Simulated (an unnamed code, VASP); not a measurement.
## TiSi2: VASP beside the unnamed code

```
CELL_PARAMETERS angstrom
0.00000 4.11752 4.26290
2.38951 0.00000 4.26290
2.38951 4.11752 0.00000
ATOMIC_POSITIONS crystal
Ti 0.75000 0.75000 0.75000
Ti 0.50000 0.50000 0.50000
Si 0.41257 0.08743 0.41257
Si 0.08743 0.41257 0.08743
Si 0.16257 0.83743 0.16257
Si 0.83743 0.16257 0.83743
```

Alike in both runs: task relaxation of cell and atoms; functional revPBE; dispersion D3(BJ); k mesh 7 × 7 × 7; occupations fermi-dirac, width 0.05 eV; no spin polarisation.

|  | VASP | unnamed code |
| --- | --- | --- |
| version | VASP 6.6.1 | unnamed code |
| potentials or method | VASP PAW PBE potentials, release 64 (Ti_sv, Si) | unnamed-code PAW |
| plane-wave cutoff (eV) | 600 | 420 |
| valence electrons in the cell | 40 | 40 |

VASP gave:

* gap on the k mesh at the Fermi level, each at its own relaxed structure (eV): none
* relaxed volume (Å³/atom): 13.17
* relaxed length of the cell vector where the two differ most in proportion (Å): 4.641

Task: Estimate the unnamed code's values.

Result: gap on the k mesh at the Fermi level, each at its own relaxed structure (eV): none; relaxed volume (Å³/atom): 13.19; relaxed length of the cell vector where the two differ most in proportion (Å): 4.644.

VASP's potentials were made for PBE, not for revPBE. A gap of «none» marks a metal or a gap that the smearing closes.

Noted on the unnamed code's run: the plane-wave basis is chosen anew once the cell has moved, so the energies of steps on either side of that aren't comparable.

Run times:

|  | VASP | unnamed code |
| --- | --- | --- |
| wall time | not given | 38 s |
| run on | 1 core | 1 thread |
| processor | Intel Xeon 8259CL | Intel Xeon at 2.3 GHz |
| launch command | `mpirun -np 1 vasp_std > vasp.out` | `dft run input.yaml --threads 1 --pin off --max-ram 3584MiB --backend cpu --events-out ev --progress --plain --runs-dir out` |

Each run was timed once on a shared host, so it is rough. The unnamed code's time covers its whole relaxation, of 6 steps. The unnamed code was a development build. These times show the scale of the cost.
